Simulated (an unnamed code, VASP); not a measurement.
**One calculation of CaB6, two programs**

```
Ca B
1.0
     4.14687    0.00000    0.00000
     0.00000    4.14687    0.00000
     0.00000    0.00000    4.14687
Ca B
1 6
Direct
  0.50000 0.50000 0.50000
  0.00000 0.00000 0.29858
  0.00000 0.00000 0.70142
  0.29858 0.00000 0.00000
  0.70142 0.00000 0.00000
  0.00000 0.29858 0.00000
  0.00000 0.70142 0.00000
```

Alike in both runs: task relaxation of cell and atoms; functional PBE; k mesh 8 × 8 × 8; occupations gaussian, width 0.01 eV; no spin polarisation.

```csv
,VASP,unnamed code
version,VASP 6.6.1,unnamed code
potentials or method,"VASP PAW PBE potentials, release 64 (Ca_sv, B)","scalar-relativistic, plane waves, PAW"
plane-wave cutoff (eV),600,420
valence electrons in the cell,28,28
```

|  | VASP | unnamed code | unnamed code less VASP |
| --- | --- | --- | --- |
| gap on the k mesh at the Fermi level, each at its own relaxed structure (eV) | 0.07 | 0.07 | 0.000 |
| relaxed volume (Å³/atom) | 10.19 | 10.19 | +0.004 |
| relaxed length of the cell vector where the two differ most in proportion (Å) | 4.147 | 4.148 | +0.0005 |

How long it took:

|  | VASP | unnamed code |
| --- | --- | --- |
| wall time | not given | 8.6 s |
| run on | 1 core | 1 thread |
| processor | Intel Xeon Platinum 8259CL (Skylake/Cascade Lake) | Intel Xeon at 2.3 GHz |
| launch command | `mpirun -np 1 vasp_std > vasp.out` | `dft run input.yaml --threads 1 --pin off --max-ram 2560MiB --backend cpu --events-out ev --progress --plain --runs-dir out` |

Each run was timed once on a host shared with other jobs, which can slow it. The unnamed code's time covers its whole relaxation, of 4 steps. The unnamed code was a development build.
